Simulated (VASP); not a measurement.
# Mo (Fm-3m) in VASP: notebook, part 2 of 2

VASP 6.6.1.

### Step 4. Electric field gradients, PBE (volume scaled by 0.98)

Contents of INCAR:

```
SYSTEM = Mo
PREC = Accurate
ENCUT = 520
EDIFF = 1E-8
ISMEAR = -1
SIGMA = 0.05
LREAL = .False.
LASPH = .True.
NELM = 80
ALGO = Normal
ISIF = 2
LWAVE = .False.
LCHARG = .False.
GGA = PE
LEFG = .True.
NBANDS = 13
```

Contents of KPOINTS:

```
Automatic mesh
0
Gamma
  18 18 18
  0 0 0
```

Contents of POSCAR:

```
Mo
1.0
    0.0000000000      1.9876180338      1.9876180338
    1.9876180338      0.0000000000      1.9876180338
    1.9876180338      1.9876180338      0.0000000000
Mo
1
Direct
    0.0000000000      0.0000000000      0.0000000000
```

Potentials or basis: VASP PAW PBE potentials, release 64 (Mo_sv).

Launch:

```bash
cat potpaw_PBE.64/Mo_sv/POTCAR > POTCAR
mpirun -np 1 vasp_std > vasp.out
```

OUTCAR:

```text
SYSTEM = Mo
   PREC = Accurate
   ENCUT = 520
   EDIFF = 1E-8
   ISMEAR = -1
   LREAL = .False.
   LASPH = .True.
   NELM = 80
   ISIF = 2
   GGA = PE

 ion  position               nearest neighbor table
   1  0.000  0.000  0.000-

  LATTYP: Found a face centered cubic cell.
 ALAT       =     3.9752360676

  Lattice vectors:

 A1 = (   0.0000000000,   1.9876180338,   1.9876180338)
 A2 = (   1.9876180338,   0.0000000000,   1.9876180338)
 A3 = (   1.9876180338,   1.9876180338,   0.0000000000)

Analysis of symmetry for initial positions (statically):
=====================================================================
 Subroutine PRICEL returns:
 Original cell was already a primitive cell.

 Routine SETGRP: Setting up the symmetry group for a
 face centered cubic supercell.

[... 565 lines left out ...]
  external PRESSURE =      55.9240251 kB  Pullay stress =       0.0000000 kB

 VOLUME and BASIS-vectors are now :
 -----------------------------------------------------------------------------
  energy-cutoff  :      520.00
  volume of cell :       15.70
      direct lattice vectors                 reciprocal lattice vectors
     0.000000000  1.987618034  1.987618034    -0.251557388  0.251557388  0.251557388
     1.987618034  0.000000000  1.987618034     0.251557388 -0.251557388  0.251557388
     1.987618034  1.987618034  0.000000000     0.251557388  0.251557388 -0.251557388

 POSITION                                       TOTAL-FORCE (eV/Angst)
 -----------------------------------------------------------------------------------
      0.00000      0.00000      0.00000         0.000000      0.000000      0.000000
 -----------------------------------------------------------------------------------
    total drift:                               -0.000000     -0.000000     -0.000000

  FREE ENERGIE OF THE ION-ELECTRON SYSTEM (eV)
  ---------------------------------------------------
  free  energy   TOTEN  =       -10.5120435679 eV

  energy  without entropy=      -10.5020287301  energy(sigma->0) =      -10.50703615

 Electric field gradients (V/A^2)
---------------------------------------------------------------------
 ion       V_xx      V_yy      V_zz      V_xy      V_xz      V_yz
---------------------------------------------------------------------
   1      -0.000    -0.000    -0.000     0.000     0.000     0.000
---------------------------------------------------------------------

 Electric field gradients after diagonalization (V/A^2)
 (convention: |V_zz| > |V_xx| > |V_yy|)
----------------------------------------------------------------------
 ion       V_xx      V_yy      V_zz     asymmetry (V_yy - V_xx)/ V_zz
----------------------------------------------------------------------
   1      -0.000    -0.000     0.001       0.000
----------------------------------------------------------------------

           NMR quadrupolar parameters

 Cq : quadrupolar parameter    Cq=e*Q*V_zz/h
 eta: asymmetry parameters     (V_yy - V_xx)/ V_zz
 Q  : nuclear electric quadrupole moment in mb (millibarn)
----------------------------------------------------------------------
 ion       Cq(MHz)       eta       Q (mb)
----------------------------------------------------------------------
   1       0.000       0.000       1.000
----------------------------------------------------------------------
```

Run time: 1.9 min. Hardware: 1 thread of AMD EPYC 7R13, shared host; peak memory 0.14 GiB.

Results:

| Property | Result |
| --- | --- |
| Free energy | -10.5120 eV |
| Pressure | 5.6 GPa |
| Band gap on the k mesh | zero (band 7 reaches 16.19 eV, above the bottom of band 8 at 11.36 eV) |

Caveat: without QUAD_EFG the Cq values of the log hold for a quadrupole moment of 1 mb, not for the nuclei.

### Step 5. Electric field gradients, PBE

Edit INCAR of step 4 so:

```diff
@@ -8,3 +8,3 @@
 LASPH = .True.
-NELM = 80
+NELM = 60
 ALGO = Normal
```

KPOINTS is that of step 4.

Contents of POSCAR:

```
Mo
1.0
    0.0000000000      2.0010482928      2.0010482928
    2.0010482928      0.0000000000      2.0010482928
    2.0010482928      2.0010482928      0.0000000000
Mo
1
Direct
    0.0000000000      0.0000000000      0.0000000000
```

Potentials or basis: VASP PAW PBE potentials, release 64 (Mo_sv).

Launch:

```bash
cat potpaw_PBE.64/Mo_sv/POTCAR > POTCAR
mpirun -np 1 vasp_std > vasp.out
```

OUTCAR:

```text
SYSTEM = Mo
   PREC = Accurate
   ENCUT = 520
   EDIFF = 1E-8
   ISMEAR = -1
   LREAL = .False.
   LASPH = .True.
   NELM = 60
   ISIF = 2
   GGA = PE

 ion  position               nearest neighbor table
   1  0.000  0.000  0.000-

  LATTYP: Found a face centered cubic cell.
 ALAT       =     4.0020965856

  Lattice vectors:

 A1 = (   0.0000000000,   2.0010482928,   2.0010482928)
 A2 = (   2.0010482928,   0.0000000000,   2.0010482928)
 A3 = (   2.0010482928,   2.0010482928,   0.0000000000)

Analysis of symmetry for initial positions (statically):
=====================================================================
 Subroutine PRICEL returns:
 Original cell was already a primitive cell.

 Routine SETGRP: Setting up the symmetry group for a
 face centered cubic supercell.

 Subroutine GETGRP returns: Found 48 space group operations
 (whereof 48 operations were pure point group operations)
 out of a pool of 48 trial point group operations.

The static configuration has the point symmetry O_h .

Analysis of symmetry for dynamics (positions and initial velocities):
=====================================================================
 Subroutine PRICEL returns:
 Original cell was already a primitive cell.

 Routine SETGRP: Setting up the symmetry group for a
 face centered cubic supercell.

 Subroutine GETGRP returns: Found 48 space group operations
 (whereof 48 operations were pure point group operations)
 out of a pool of 48 trial point group operations.

The dynamic configuration has the point symmetry O_h .

 Subroutine INISYM returns: Found 48 space group operations
 (whereof 48 operations are pure point group operations),
 and found     1 'primitive' translations

----------------------------------------------------------------------------------------

                                     Primitive cell

  volume of cell :      16.0252

  direct lattice vectors                    reciprocal lattice vectors
     0.000000000  2.001048293  2.001048293    -0.249869032  0.249869032  0.249869032
     2.001048293  0.000000000  2.001048293     0.249869032 -0.249869032  0.249869032
     2.001048293  2.001048293  0.000000000     0.249869032  0.249869032 -0.249869032

  length of vectors
     2.829909635  2.829909635  2.829909635     0.432785859  0.432785859  0.432785859

  position of ions in fractional coordinates (direct lattice)
     0.000000000  0.000000000  0.000000000

  ion indices of the primitive-cell ions
   primitive index   ion index
                 1           1

----------------------------------------------------------------------------------------

 KPOINTS: Automatic mesh

Automatic generation of k-mesh.
 Grid dimensions read from file:
 generate k-points for:   18   18   18

 Generating k-lattice:

  Cartesian coordinates                     Fractional coordinates (reciprocal lattice)
    -0.013881613  0.013881613  0.013881613     0.055555556  0.000000000  0.000000000
     0.013881613 -0.013881613  0.013881613     0.000000000  0.055555556  0.000000000
[... 66 lines left out ...]
   POTIM  = 0.5000    time-step for ionic-motion
   TEBEG  =    0.0;   TEEND  =   0.0 temperature during run
   PSTRESS=    0.0 pullay stress
   NELECT =      14.0000    total number of electrons
   NUPDOWN=      -1.0000    fix difference up-down
   EMIN   =  10.00;   EMAX   =-10.00  energy-range for DOS
   EFERMI =   0.00;   METHOD = LEGACY
   ISMEAR =    -1;   SIGMA  =   0.05  broadening in eV -4-tet -1-fermi 0-gaus
   EFERMI_NEDOS =   21; number of points for ismear=-14 and -15
   IALGO  =     38    algorithm
   IMIX   =      4    mixing-type and parameters
     AMIX     =   0.40;   BMIX     =  1.00
     AMIX_MAG =   1.60;   BMIX_MAG =  1.00
  volume/ion in A,a.u.               =      16.03       108.14
  Fermi-wavevector in a.u.,A,eV,Ry     =   1.565008  2.957437 33.324077  2.449251
  Thomas-Fermi vector in A             =   2.667548
   LORBIT       =      0    0 simple, 1 ext, 2 COOP (PROOUT), +10 PAW based schemes
   GGA     = PE    functional components
   LHFCALC =     F    Hartree Fock is set to
   AEXX    =    0.0000 exact exchange contribution
   IVDW    =     0    specifies the selected vdW correction
   LEPSILON=     F    determine dielectric tensor
   LRPA    =     F    only Hartree local field effects (RPA)
 non-spin polarized calculation
  energy-cutoff  :      520.00
  volume of cell :       16.03
 maximum number of plane-waves:       444
 NGX is ok and might be reduce to    24
   NGX = 11   NGY = 11   NGZ = 11

 number of electron      14.0000000 magnetization

 Free energy of the ion-electron system (eV)
  ---------------------------------------------------
  ext. energy  EPLUGINS =         0.00000000
  ---------------------------------------------------
  free energy    TOTEN  =       -10.51820468 eV

  energy without entropy =      -10.50796339  energy(sigma->0) =      -10.51308403

 E-fermi :  11.7723     XC(G=0): -13.2321

 val. band max:       11.7675843929   @ k =  -0.4444   0.3889   0.1111
 cond. band min:      11.7732893027   @ k =   0.3333   0.1111   0.0000
 fundamental gap:      0.0057049098
 Fermi energy:        11.7722783839

 k-point     1 :       0.0000    0.0000    0.0000
  band No.  band energies     occupation
      1     -48.9281      2.00000
      2     -22.2720      2.00000
      3     -22.2720      2.00000
      4     -22.2720      2.00000
      5       5.0505      2.00000
      6      11.0724      2.00000
      7      11.0724      2.00000
      8      11.0724      2.00000
      9      13.7477      0.00000
     10      13.7477      0.00000
     11      24.8826      0.00000
     12      30.1378      0.00000
     13      30.1378      0.00000
[... 354 lines left out ...]
  band No.  band energies     occupation
      1     -48.8190      2.00000
      2     -22.9086      2.00000
      3     -22.3966      2.00000
      4     -22.3389      2.00000
      5       6.9427      2.00000
      6      10.3175      2.00000
      7      11.4651      1.99572
      8      11.5713      1.96474
      9      13.3766      0.00000
     10      14.2639      0.00000
     11      25.7155      0.00000
     12      28.2524      0.00000
     13      32.8700      0.00000

 [... further k-points ...]
[... 5 lines left out ...]
  --------------------------------------------------------------------------------------
  -------------------------------------------------------------------------------------
  Total        0.0501442      0.0501442      0.0501442      0.0000000      0.0000000      0.0000000
  in kB        5.0133588      5.0133588      5.0133588      0.0000000      0.0000000      0.0000000
  external PRESSURE =       5.0133588 kB  Pullay stress =       0.0000000 kB

 VOLUME and BASIS-vectors are now :
 -----------------------------------------------------------------------------
  energy-cutoff  :      520.00
  volume of cell :       16.03
      direct lattice vectors                 reciprocal lattice vectors
     0.000000000  2.001048293  2.001048293    -0.249869032  0.249869032  0.249869032
     2.001048293  0.000000000  2.001048293     0.249869032 -0.249869032  0.249869032
     2.001048293  2.001048293  0.000000000     0.249869032  0.249869032 -0.249869032

 POSITION                                       TOTAL-FORCE (eV/Angst)
 -----------------------------------------------------------------------------------
      0.00000      0.00000      0.00000         0.000000      0.000000      0.000000
 -----------------------------------------------------------------------------------
    total drift:                               -0.000000     -0.000000     -0.000000

  FREE ENERGIE OF THE ION-ELECTRON SYSTEM (eV)
  ---------------------------------------------------
  free  energy   TOTEN  =       -10.5182046813 eV

  energy  without entropy=      -10.5079633858  energy(sigma->0) =      -10.51308403

 Electric field gradients (V/A^2)
---------------------------------------------------------------------
 ion       V_xx      V_yy      V_zz      V_xy      V_xz      V_yz
---------------------------------------------------------------------
   1       0.000     0.000    -0.000     0.000     0.000     0.000
---------------------------------------------------------------------

 Electric field gradients after diagonalization (V/A^2)
 (convention: |V_zz| > |V_xx| > |V_yy|)
----------------------------------------------------------------------
 ion       V_xx      V_yy      V_zz     asymmetry (V_yy - V_xx)/ V_zz
----------------------------------------------------------------------
   1      -0.000    -0.000     0.001       0.000
----------------------------------------------------------------------

           NMR quadrupolar parameters

 Cq : quadrupolar parameter    Cq=e*Q*V_zz/h
 eta: asymmetry parameters     (V_yy - V_xx)/ V_zz
 Q  : nuclear electric quadrupole moment in mb (millibarn)
----------------------------------------------------------------------
 ion       Cq(MHz)       eta       Q (mb)
----------------------------------------------------------------------
   1       0.000       0.000       1.000
----------------------------------------------------------------------
```

OSZICAR:

```text
N       E                     dE             d eps       ncg     rms          rms(c)
DAV:   1     0.932191401526E+02    0.93219E+02   -0.80693E+03  5102   0.110E+03
DAV:   2    -0.996703400062E+01   -0.10319E+03   -0.99687E+02  5860   0.311E+02
DAV:   3    -0.111213341143E+02   -0.11543E+01   -0.11496E+01  5625   0.329E+01
DAV:   4    -0.111240252103E+02   -0.26911E-02   -0.26909E-02  5720   0.192E+00
DAV:   5    -0.111240425588E+02   -0.17348E-04   -0.17347E-04  5755   0.138E-01    0.133E+01
DAV:   6    -0.105919501515E+02    0.53209E+00   -0.69620E-01  5175   0.100E+01    0.363E+00
DAV:   7    -0.105218814291E+02    0.70069E-01   -0.13006E-01  5725   0.410E+00    0.803E-01
DAV:   8    -0.105181466169E+02    0.37348E-02   -0.37321E-03  5155   0.763E-01    0.153E-01
DAV:   9    -0.105181935291E+02   -0.46912E-04   -0.83757E-05  6105   0.111E-01    0.712E-02
DAV:  10    -0.105182045418E+02   -0.11013E-04   -0.11109E-05  5230   0.384E-02    0.830E-03
DAV:  11    -0.105182048506E+02   -0.30888E-06   -0.10653E-07  5855   0.326E-03    0.143E-03
DAV:  12    -0.105182046732E+02    0.17749E-06   -0.58217E-09  3445   0.859E-04    0.608E-05
DAV:  13    -0.105182046813E+02   -0.81454E-08   -0.24445E-10  2850   0.199E-04
   1 F= -.10518205E+02 E0= -.10513084E+02  d E =-.102413E-01
```

stdout:

```text
POSCAR found type information on POSCAR Mo
 POSCAR found :  1 types and       1 ions
 scaLAPACK will be used
 LDA part: xc-table for (Slater+PW92), standard interpolation
 POSCAR, INCAR and KPOINTS ok, starting setup
 FFT: planning ... GRIDC
 FFT: planning ... GRID_SOFT
 FFT: planning ... GRID
 WAVECAR not read
 entering main loop
ion   1
```

It took 1.9 min on 1 thread of AMD EPYC 7R13, shared host; peak memory 0.14 GiB.

Results:

| Property | Result |
| --- | --- |
| Free energy | -10.5182 eV |
| Pressure | 0.5 GPa |
| Band gap on the k mesh | zero (band 7 reaches 15.77 eV, above the bottom of band 8 at 11.07 eV) |

Levels at points of the mesh, in eV from the Fermi level:
```tsv
k point	band 4	band 5	band 6	band 7	band 8	band 9	band 10	band 11
(0.00, 0.00, 0.00)	-34.04	-6.72	-0.70	-0.70	-0.70	1.98	1.98	13.11
(0.50, 0.00, 0.00)	-34.21	-4.59	-0.88	-0.88	1.56	4.03	4.03	11.11
(0.50, 0.50, 0.00)	-34.51	-4.94	-4.26	3.99	4.04	4.62	4.62	12.49
```

Caveat: without QUAD_EFG the Cq values of the log hold for a quadrupole moment of 1 mb, not for the nuclei.

### Step 6. Electric field gradients, PBE

Contents of INCAR:

```
  ALGO = Normal
  EDIFF = 1E-8
  ENCUT = 520
  GGA = PE
  ISIF = 2
  ISMEAR = -1
  LASPH = True
  LCHARG = False
  LEFG = True
  LREAL = False
  LWAVE = False
  NBANDS = 13
  NELM = 100
  PREC = Accurate
  SIGMA = 0.05
```

Contents of KPOINTS:

```
k-points
0
Gamma
  18 18 18
```

POSCAR is that of step 5.

Potentials or basis: VASP PAW PBE potentials, release 64 (Mo_sv).

Launch:

```bash
cat potpaw_PBE.64/Mo_sv/POTCAR > POTCAR
mpirun -np 1 vasp_std > vasp.out
```

OUTCAR:

```text
EDIFF = 1E-8
   ENCUT = 520
   GGA = PE
   ISIF = 2
   ISMEAR = -1
   LASPH = True
   LREAL = False
   NELM = 100
   PREC = Accurate

 ion  position               nearest neighbor table
   1  0.000  0.000  0.000-

  LATTYP: Found a face centered cubic cell.
 ALAT       =     4.0020965856

  Lattice vectors:

 A1 = (   0.0000000000,   2.0010482928,   2.0010482928)
 A2 = (   2.0010482928,   0.0000000000,   2.0010482928)
[... 590 lines left out ...]
    total drift:                               -0.000000     -0.000000     -0.000000

  FREE ENERGIE OF THE ION-ELECTRON SYSTEM (eV)
  ---------------------------------------------------
  free  energy   TOTEN  =       -10.5182046813 eV

  energy  without entropy=      -10.5079633858  energy(sigma->0) =      -10.51308403

 Electric field gradients (V/A^2)
---------------------------------------------------------------------
 ion       V_xx      V_yy      V_zz      V_xy      V_xz      V_yz
---------------------------------------------------------------------
   1       0.000     0.000    -0.000     0.000     0.000     0.000
---------------------------------------------------------------------

 Electric field gradients after diagonalization (V/A^2)
 (convention: |V_zz| > |V_xx| > |V_yy|)
----------------------------------------------------------------------
 ion       V_xx      V_yy      V_zz     asymmetry (V_yy - V_xx)/ V_zz
----------------------------------------------------------------------
   1      -0.000    -0.000     0.001       0.000
----------------------------------------------------------------------

           NMR quadrupolar parameters

 Cq : quadrupolar parameter    Cq=e*Q*V_zz/h
 eta: asymmetry parameters     (V_yy - V_xx)/ V_zz
 Q  : nuclear electric quadrupole moment in mb (millibarn)
----------------------------------------------------------------------
 ion       Cq(MHz)       eta       Q (mb)
----------------------------------------------------------------------
   1       0.000       0.000       1.000
----------------------------------------------------------------------
```

It took 2 min on 1 thread of AMD EPYC 7R13, shared host; peak memory 0.14 GiB.

Results:

```yaml
Free_energy: -10.5182 eV
Pressure: 0.5 GPa
Band_gap_on_the_k_mesh: zero (band 7 reaches 15.77 eV, above the bottom of band 8 at 11.07 eV)
```

Caveat: without QUAD_EFG the Cq values of the log hold for a quadrupole moment of 1 mb, not for the nuclei.

### Step 7. Overview

```tsv
task	cell	k mesh for the DOS	occupations for the DOS	gap on the mesh (eV)	pressure (GPa)
density of states	a = 2.830 Å, angles 60.0°, 1 atom	27 × 27 × 27	tetrahedron	-	-
electric field gradients	a = 2.773 Å, angles 60.0°, 1 atom	-	-	none	17.3
electric field gradients	a = 2.811 Å, angles 60.0°, 1 atom	-	-	none	5.6
electric field gradients	a = 2.830 Å, angles 60.0°, 1 atom	-	-	none	0.5
```

Alike in all rows: level PBE; potentials or basis VASP PAW PBE potentials, release 64 (Mo_sv); no spin polarisation; k mesh 18 × 18 × 18; cutoff (eV) 520; smearing fermi-dirac 0.05 eV.

Caveats: tetrahedron occupations give inexact forces and stress in metals (some runs).

Absolute energies hang on the potentials; compare differences alone.
